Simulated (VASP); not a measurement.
Write the native input for VASP 6.6.1 that does the following.

| Quantity | Value |
| --- | --- |
| Task | single point |
| Functional | PBE |
| Potentials or basis | VASP PAW PBE potentials, release 64 (Mo_sv, C) |
| Cutoff | 520 eV |
| k mesh | 4 × 4 × 4 |
| Occupations | gaussian, width 0.1 eV |
| Spin | no spin polarisation |
| Dipole correction | no |
| Further INCAR settings | ALGO = Normal; EDIFF = 1e-06; NBANDS = 51 |

The structure of Mo2C3 lies in POSCAR:

```
Mo2C3
1.0
    0.0000000000      4.4046001400      4.4046001400
    4.4046001400      0.0000000000      4.4046001400
    4.4046001400      4.4046001400      0.0000000000
Mo C
4 6
Direct
    0.1250000000      0.1250000000      0.1250000000
    0.1250000000      0.1250000000      0.6250000000
    0.1250000000      0.6250000000      0.1250000000
    0.6250000000      0.1250000000      0.1250000000
    0.0000000000      0.0000000000      0.0000000000
    0.2500000000      0.2500000000      0.2500000000
    0.6250000000      0.6250000000      0.6250000000
    0.6250000000      0.6250000000      0.1250000000
    0.6250000000      0.1250000000      0.6250000000
    0.1250000000      0.6250000000      0.6250000000
```

The cell was generated, and may not be a known phase.

These files were run (other wordings do the same):

INCAR

```
SYSTEM = Mo2C3
PREC     = Accurate       ! precision mode
ENCUT    = 520            ! plane-wave cutoff, eV
EDIFF    = 1E-6           ! SCF threshold, eV
ISMEAR   = 0              ! smearing method
SIGMA    = 0.1            ! smearing width, eV
LREAL    = .FALSE.        ! projectors in reciprocal space
LASPH    = .TRUE.         ! aspherical terms in the spheres
NELM     = 80             ! most SCF steps
ALGO     = Normal         ! electronic algorithm
ISIF     = 2              ! what is computed and relaxed
LWAVE    = .FALSE.        ! write WAVECAR
LCHARG   = .FALSE.        ! write CHGCAR
GGA      = PE             ! functional
NBANDS   = 51             ! bands
```

KPOINTS

```
Automatic mesh
0
G
  4 4 4
  0 0 0
```

Potentials or basis: VASP PAW PBE potentials, release 64 (Mo_sv, C).

Run with:

```console
$ cat potpaw_PBE.64/Mo_sv/POTCAR potpaw_PBE.64/C/POTCAR > POTCAR
$ mpirun -np 1 vasp_std > vasp.out
```

It gave:

| Property | Result |
| --- | --- |
| Pressure | -10.8 GPa |
| Band gap on the k mesh | zero (bands 40 and 41 overlap by 0.46 eV) |

Caveat: the cell stands under tension.

Wall time 78 s on 1 thread of Intel(R) Xeon(R) Platinum 8559C (Emerald Rapids) (shared host), peak memory 0.33 GiB.
